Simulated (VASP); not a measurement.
# InP: single point with PBEsol

InP:

```xyz
2
Lattice="0.0000 2.9799 2.9799 2.9799 0.0000 2.9799 2.9799 2.9799 0.0000" Properties=species:S:1:pos:R:3 pbc="T T T"
In    0.0000    0.0000    0.0000
P     4.4698    4.4698    4.4698
```

- Program: VASP 6.6.1
- Task: single point
- Functional: PBEsol
- Potentials or basis: VASP PAW PBE potentials, release 64 (In_d, P)
- Cutoff: 500 eV
- k mesh: 10 × 10 × 10
- Occupations: methfessel-paxton, width 0.02 eV
- Spin: no spin polarisation
- Dipole correction: no
- Further INCAR settings: ALGO = Normal; EDIFF = 1e-06; NBANDS = 16

| Property | Result |
| --- | --- |
| Pressure | -2.5 GPa |
| Band gap on the k mesh | 0.35 eV |

Levels at points of the mesh, in eV from the valence-band top:
```tsv
k point	band 6	band 7	band 8	band 9	band 10	band 11	band 12	band 13
(0.00, 0.00, 0.00)	-11.21	0.00	0.00	0.00	0.35	4.02	4.02	4.02
(0.50, 0.00, 0.00)	-9.63	-5.54	-0.91	-0.91	1.28	4.73	4.73	6.85
(0.50, 0.50, 0.00)	-9.02	-5.60	-2.19	-2.19	1.72	2.17	8.79	9.19
```

Run time: 27 s on 1 thread of Intel(R) Xeon(R) Processor (Emerald Rapids), with other jobs on the host, peak memory 0.19 GiB.

Caveat: semilocal functionals underestimate gaps, and a narrow one can read as zero; the PAW data sets were made with another functional, which shifts forces and pressure a little; spin-orbit coupling is left out, which moves the levels of the heavy elements.
